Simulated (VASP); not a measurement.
# TaN (Fm-3m) in VASP: a series of runs

TaN is run at these levels: LDA; tasks: relaxation of cell and atoms, single point.

All numbers are computed with VASP 6.6.1; they aren't measurements. Logs are shortened: lines on timing, memory, paths and dates and some standing lists are left out, and cuts for length are marked.

## (1) The cell of the first run

It takes space group Fm-3m (No. 225, cubic). Conventional cell: a = 4.349 Å, b = 4.349 Å, c = 4.349 Å, α = 90.00°, β = 90.00°, γ = 90.00°. Ta (site symmetry m-3m) has 6 N at 2.17 Å within 2.9 Å. Within 2.9 Å of N (site symmetry m-3m) lie 6 Ta at 2.17 Å.

## (2) Relaxation of cell and atoms, LDA, target pressure 9 GPa, at which the enthalpy is minimised

INCAR reads:

```
PREC     = Accurate       # precision mode
ENCUT    = 600            # plane-wave cutoff, eV
EDIFF    = 1E-7           # SCF threshold, eV
ISMEAR   = -1             # smearing method
SIGMA    = 0.15           # smearing width, eV
LREAL    = F              # projectors in reciprocal space
LASPH    = T              # aspherical terms in the spheres
NELM     = 120            # most SCF steps
ALGO     = Normal         # electronic algorithm
ISIF     = 3              # what is computed and relaxed
LWAVE    = F              # write WAVECAR
LCHARG   = F              # write CHGCAR
GGA      = CA             # functional
IBRION   = 2              # ionic algorithm
NSW      = 80             # ionic steps
EDIFFG   = -0.001         # ionic threshold
PSTRESS  = 90.0         
GGA_COMPAT= F            
NELMIN   = 4
```

KPOINTS reads:

```
Automatic mesh
0
Gamma
  16 16 16
```

POSCAR reads:

```
TaN
1.0
    0.0000000000      2.1747153532      2.1747153532
    2.1747153532      0.0000000000      2.1747153532
    2.1747153532      2.1747153532      0.0000000000
Ta N
1 1
Direct
    0.5000000000      0.5000000000      0.5000000000
    0.0000000000      0.0000000000      0.0000000000
```

Potentials or basis: VASP PAW LDA potentials, release 64 (Ta_pv, N).

Launch:

```
$ cat potpaw_LDA.64/Ta_pv/POTCAR potpaw_LDA.64/N/POTCAR > POTCAR
$ mpirun -np 1 vasp_std > vasp.out
```

OUTCAR:

```text
PREC = Accurate
   ENCUT = 600
   EDIFF = 1E-7
   ISMEAR = -1
   LREAL = F
   LASPH = T
   NELM = 120
   ISIF = 3
   GGA = CA
   IBRION = 2
   NSW = 80
   EDIFFG = -0.001
   PSTRESS = 90.0
   NELMIN = 4

 ion  position               nearest neighbor table
   1  0.500  0.500  0.500-   2 2.17   2 2.17   2 2.17   2 2.17   2 2.17   2 2.17
   2  0.000  0.000  0.000-   1 2.17   1 2.17   1 2.17   1 2.17   1 2.17   1 2.17

  LATTYP: Found a face centered cubic cell.
 ALAT       =     4.3494307064

  Lattice vectors:

 A1 = (   0.0000000000,   2.1747153532,   2.1747153532)
 A2 = (   2.1747153532,   0.0000000000,   2.1747153532)
 A3 = (   2.1747153532,   2.1747153532,   0.0000000000)

Analysis of symmetry for initial positions (statically):
=====================================================================
 Subroutine PRICEL returns:
 Original cell was already a primitive cell.

 Routine SETGRP: Setting up the symmetry group for a
 face centered cubic supercell.

 Subroutine GETGRP returns: Found 48 space group operations
 (whereof 48 operations were pure point group operations)
 out of a pool of 48 trial point group operations.

The static configuration has the point symmetry O_h .

Analysis of symmetry for dynamics (positions and initial velocities):
=====================================================================
 Subroutine PRICEL returns:
 Original cell was already a primitive cell.

 Routine SETGRP: Setting up the symmetry group for a
 face centered cubic supercell.

 Subroutine GETGRP returns: Found 48 space group operations
 (whereof 48 operations were pure point group operations)
 out of a pool of 48 trial point group operations.

The dynamic configuration has the point symmetry O_h .

 Subroutine INISYM returns: Found 48 space group operations
 (whereof 48 operations are pure point group operations),
 and found     1 'primitive' translations

----------------------------------------------------------------------------------------

                                     Primitive cell

  volume of cell :      20.5701

  direct lattice vectors                    reciprocal lattice vectors
     0.000000000  2.174715353  2.174715353    -0.229915147  0.229915147  0.229915147
     2.174715353  0.000000000  2.174715353     0.229915147 -0.229915147  0.229915147
     2.174715353  2.174715353  0.000000000     0.229915147  0.229915147 -0.229915147

  length of vectors
     3.075511947  3.075511947  3.075511947     0.398224716  0.398224716  0.398224716

  position of ions in fractional coordinates (direct lattice)
     0.500000000  0.500000000  0.500000000
     0.000000000  0.000000000  0.000000000

[... 89 lines left out ...]
   EMIN   =  10.00;   EMAX   =-10.00  energy-range for DOS
   EFERMI =   0.00;   METHOD = LEGACY
   ISMEAR =    -1;   SIGMA  =   0.15  broadening in eV -4-tet -1-fermi 0-gaus
   EFERMI_NEDOS =   21; number of points for ismear=-14 and -15
   IALGO  =     38    algorithm
   IMIX   =      4    mixing-type and parameters
     AMIX     =   0.40;   BMIX     =  1.00
     AMIX_MAG =   1.60;   BMIX_MAG =  1.00
  volume/ion in A,a.u.               =      10.29        69.41
  Fermi-wavevector in a.u.,A,eV,Ry     =   1.505575  2.845124 30.841090  2.266756
  Thomas-Fermi vector in A             =   2.616406
   LORBIT       =      0    0 simple, 1 ext, 2 COOP (PROOUT), +10 PAW based schemes
   GGA     = CA    functional components
   LHFCALC =     F    Hartree Fock is set to
   AEXX    =    0.0000 exact exchange contribution
   IVDW    =     0    specifies the selected vdW correction
   LEPSILON=     F    determine dielectric tensor
   LRPA    =     F    only Hartree local field effects (RPA)
 conjugate gradient relaxation of ions
 non-spin polarized calculation
  energy-cutoff  :      600.00
  volume of cell :       20.57
 maximum number of plane-waves:       701
 NGX is ok and might be reduce to    28

--------------------------------------- Ionic step        1  -------------------------------------------

 number of electron      16.0000001 magnetization

 Free energy of the ion-electron system (eV)
  ---------------------------------------------------
  ext. energy  EPLUGINS =         0.00000000
  ---------------------------------------------------
  free energy    TOTEN  =       -24.17802247 eV

  energy without entropy =      -24.11824365  energy(sigma->0) =      -24.14813306

------------------------ aborting loop because EDIFF is reached ----------------------------------------

  FORCE on cell =-STRESS in cart. coord.  units (eV):
  Direction    XX          YY          ZZ          XY          YZ          ZX
  --------------------------------------------------------------------------------------
  -------------------------------------------------------------------------------------
  Total        0.2580270      0.2580270      0.2580270     -0.0000000      0.0000000      0.0000000
  in kB       20.0973391     20.0973391     20.0973391     -0.0000000      0.0000000      0.0000000
  external PRESSURE =     -69.9026609 kB  Pullay stress =      90.0000000 kB
[... 25 lines left out ...]
--------------------------------------- Ionic step        2  -------------------------------------------

 number of electron      16.0000000 magnetization

 E-fermi :  10.5667     XC(G=0): -14.2046

 val. band max:       10.5658513986   @ k =  -0.3125   0.3125   0.1250
 cond. band min:      10.5827747833   @ k =  -0.4375   0.1875   0.0000
 fundamental gap:      0.0169233847
 Fermi energy:        10.5667356573

 k-point     1 :       0.0000    0.0000    0.0000
  band No.  band energies     occupation
      1     -24.7937      2.00000
      2     -24.7937      2.00000
      3     -24.7937      2.00000
      4      -8.8519      2.00000
      5       6.5236      2.00000
      6       6.5236      2.00000
      7       6.5236      2.00000
      8       8.1479      2.00000
      9       8.1479      2.00000
     10       8.1479      2.00000
     11      10.5958      0.90333
     12      10.5958      0.90333
[... 420 lines left out ...]
--------------------------------------- Ionic step        4  -------------------------------------------

 number of electron      16.0000001 magnetization

 Free energy of the ion-electron system (eV)
  ---------------------------------------------------
  ext. energy  EPLUGINS =         0.00000000
  ---------------------------------------------------
  free energy    TOTEN  =       -24.16580916 eV

  energy without entropy =      -24.10730949  energy(sigma->0) =      -24.13655932

 E-fermi :   9.9853     XC(G=0): -13.9385

 val. band max:        9.9710152126   @ k =  -0.3125   0.3750   0.1875
 cond. band min:       9.9896418731   @ k =  -0.3125   0.3125   0.1250
 fundamental gap:      0.0186266605
 Fermi energy:         9.9852941352

 k-point     1 :       0.0000    0.0000    0.0000
  band No.  band energies     occupation
      1     -25.4668      2.00000
      2     -25.4668      2.00000
      3     -25.4668      2.00000
      4      -9.0345      2.00000
      5       6.0788      2.00000
      6       6.0788      2.00000
      7       6.0788      2.00000
      8       7.7154      2.00000
      9       7.7154      2.00000
     10       7.7154      2.00000
     11      10.0036      0.93913
     12      10.0036      0.93913
[... 378 lines left out ...]
  energy  without entropy=      -24.1073094927  energy(sigma->0) =      -24.13655932

  enthalpy is  TOTEN    =       -23.0304636049 eV   P V=        1.1353455506

 reached required accuracy - stopping structural energy minimisation
```

CONTCAR:

```text
TaN
   1.00000000000000
    -0.0000000000000000    2.1619984579760438    2.1619984579760438
     2.1619984579760438    0.0000000000000000    2.1619984579760438
     2.1619984579760438    2.1619984579760438   -0.0000000000000000
  Ta              N
     1     1
Direct
     0.5000000000000000    0.5000000000000000    0.5000000000000000
     1.0000000000000000    0.0000000000000000    0.0000000000000000

  0.00000000E+00  0.00000000E+00  0.00000000E+00
  0.00000000E+00  0.00000000E+00  0.00000000E+00
```

Run time: 88 s. Hardware: 1 thread of Intel Xeon (Emerald Rapids), shared host; peak memory 0.19 GiB.

Results:

```
Free energy                                                : -24.1658 eV
Relaxed volume                                             : 10.11 Å³/atom
Relaxed cell                                               : a = 3.058 Å, b = 3.058 Å, c = 3.058 Å, α = 60.00°, β = 60.00°, γ = 60.00°
Space group after relaxing (to 0.1 Å)                      : Fm-3m (No. 225)
Energy change on relaxing (the run minimises the enthalpy) : +6.1 meV/atom
Ionic steps                                                : 4
Pressure after relaxing                                    : 9.0 GPa
Band gap on the k mesh                                     : zero (bands 8 and 9 overlap by 4.32 eV)
```

The path:
```csv
step,energy change (eV),largest force (eV/Å),pressure (GPa),volume (Å³)
1,0.0000,0.0000,2.01,20.57
2,0.1280,0.0000,31.02,19.26
3,0.0118,0.0000,8.86,20.22
4,0.0122,0.0000,9.00,20.21
```

Final structure:
```yaml
crystal:
  lattice:
    - [0.00000, 2.16200, 2.16200]
    - [2.16200, 0.00000, 2.16200]
    - [2.16200, 2.16200, 0.00000]
  atoms:
    - { symbol: Ta, position: [0.50000, 0.50000, 0.50000] }
    - { symbol: N, position: [0.00000, 0.00000, 0.00000] }
```

Levels at points of the mesh, in eV from the Fermi level:
| k point | band 6 | band 7 | band 8 | band 9 | band 10 | band 11 |
| --- | --- | --- | --- | --- | --- | --- |
| (0.00, 0.00, 0.00) | -3.91 | -3.91 | -2.27 | -2.27 | -2.27 | 0.02 |
| (0.50, 0.00, 0.00) | -7.94 | -7.94 | 2.05 | 2.05 | 2.17 | 4.13 |
| (0.50, 0.50, 0.00) | -5.82 | -4.67 | -4.67 | 2.23 | 3.84 | 3.84 |

Caveat: the cell is relaxed towards a set pressure, so the run minimises the enthalpy, not the energy; the highest band is partly filled, so the run has too few bands; spin-orbit coupling is left out, which moves the levels of the heavy elements. LDA usually gives volumes a few per cent too small.

## (3) Single point, LDA

This run uses another cell than the first one, of 10.18 Å³/atom.

INCAR reads:

```
SYSTEM = TaN
PREC = Accurate
ENCUT = 600
EDIFF = 1E-6
ISMEAR = -4
SIGMA = 0.15
LREAL = .FALSE.
LASPH = .TRUE.
NELM = 120
ALGO = Normal
ISIF = 2
LWAVE = .FALSE.
LCHARG = .FALSE.
NBANDS = 15
GGA_COMPAT = .FALSE.
```

KPOINTS reads:

```
regular mesh
0
G
  16 16 16
  0 0 0
```

POSCAR reads:

```
TaN
1.0
    0.0000000000      2.1671679693      2.1671679693
    2.1671679693      0.0000000000      2.1671679693
    2.1671679693      2.1671679693      0.0000000000
Ta N
1 1
Direct
    0.5000000000      0.5000000000      0.5000000000
    0.0000000000      0.0000000000      0.0000000000
```

Potentials or basis: VASP PAW LDA potentials, release 64 (Ta_pv, N).

Launch:

```
$ cat potpaw_LDA.64/Ta_pv/POTCAR potpaw_LDA.64/N/POTCAR > POTCAR
$ mpirun -np 1 vasp_std > vasp.out
```

OUTCAR:

```text
SYSTEM = TaN
   PREC = Accurate
   ENCUT = 600
   EDIFF = 1E-6
   ISMEAR = -4
   LREAL = .FALSE.
   LASPH = .TRUE.
   NELM = 120
   ISIF = 2

 ion  position               nearest neighbor table
   1  0.500  0.500  0.500-   2 2.17   2 2.17   2 2.17   2 2.17   2 2.17   2 2.17
   2  0.000  0.000  0.000-   1 2.17   1 2.17   1 2.17   1 2.17   1 2.17   1 2.17

  LATTYP: Found a face centered cubic cell.
 ALAT       =     4.3343359386

  Lattice vectors:

 A1 = (   0.0000000000,   2.1671679693,   2.1671679693)
 A2 = (   2.1671679693,   0.0000000000,   2.1671679693)
[... 620 lines left out ...]

  FORCE on cell =-STRESS in cart. coord.  units (eV):
  Direction    XX          YY          ZZ          XY          YZ          ZX
  --------------------------------------------------------------------------------------
  -------------------------------------------------------------------------------------
  Total        0.7991511      0.7991511      0.7991511      0.0000000     -0.0000000      0.0000000
  in kB       62.8972700     62.8972700     62.8972700      0.0000000     -0.0000000      0.0000000
  external PRESSURE =      62.8972700 kB  Pullay stress =       0.0000000 kB

 VOLUME and BASIS-vectors are now :
 -----------------------------------------------------------------------------
  energy-cutoff  :      600.00
  volume of cell :       20.36
      direct lattice vectors                 reciprocal lattice vectors
     0.000000000  2.167167969  2.167167969    -0.230715850  0.230715850  0.230715850
     2.167167969  0.000000000  2.167167969     0.230715850 -0.230715850  0.230715850
     2.167167969  2.167167969  0.000000000     0.230715850  0.230715850 -0.230715850

 POSITION                                       TOTAL-FORCE (eV/Angst)
 -----------------------------------------------------------------------------------
      2.16717      2.16717      2.16717         0.000000      0.000000     -0.000000
      0.00000      0.00000      0.00000        -0.000000     -0.000000      0.000000
 -----------------------------------------------------------------------------------
    total drift:                                0.000000     -0.000000     -0.000000

  FREE ENERGIE OF THE ION-ELECTRON SYSTEM (eV)
  ---------------------------------------------------
  free  energy   TOTEN  =       -24.0943512479 eV

  energy  without entropy=      -24.0943512479  energy(sigma->0) =      -24.09435125
```

stdout:

```text
POSCAR found type information on POSCAR TaN
 POSCAR found :  2 types and       2 ions
 scaLAPACK will be used
 LDA part: xc-table for (Slater(with rela. corr.)+CA(PZ))
 , standard interpolation
 POSCAR, INCAR and KPOINTS ok, starting setup
 FFT: planning ... GRIDC
 FFT: planning ... GRID_SOFT
 FFT: planning ... GRID
 WAVECAR not read
 entering main loop
 -----------------------------------------------------------------------------
|                                                                             |
|           W    W    AA    RRRRR   N    N  II  N    N   GGGG   !!!           |
|           W    W   A  A   R    R  NN   N  II  NN   N  G    G  !!!           |
|           W    W  A    A  R    R  N N  N  II  N N  N  G       !!!           |
|           W WW W  AAAAAA  RRRRR   N  N N  II  N  N N  G  GGG   !            |
|           WW  WW  A    A  R   R   N   NN  II  N   NN  G    G                |
|           W    W  A    A  R    R  N    N  II  N    N   GGGG   !!!           |
|                                                                             |
|     Tetrahedron method does not include variations of the Fermi             |
|     occupations, so forces and stress will be inaccurate. We suggest        |
|     using a different smearing scheme ISMEAR = 1 or 2 for metals in         |
|     relaxations.                                                            |
|                                                                             |
 -----------------------------------------------------------------------------
```

Run time: 28 s. Hardware: 1 thread of Intel Xeon (Emerald Rapids), shared host; peak memory 0.17 GiB.

Results:

| Quantity | Value |
| --- | --- |
| Free energy | -24.0944 eV |
| Pressure | 6.3 GPa |
| Band gap on the k mesh | zero (bands 8 and 9 overlap by 4.28 eV) |

Caveat: the cell stands under pressure; spin-orbit coupling is left out, which moves the levels of the heavy elements; tetrahedron occupations give inexact forces and stress in metals.
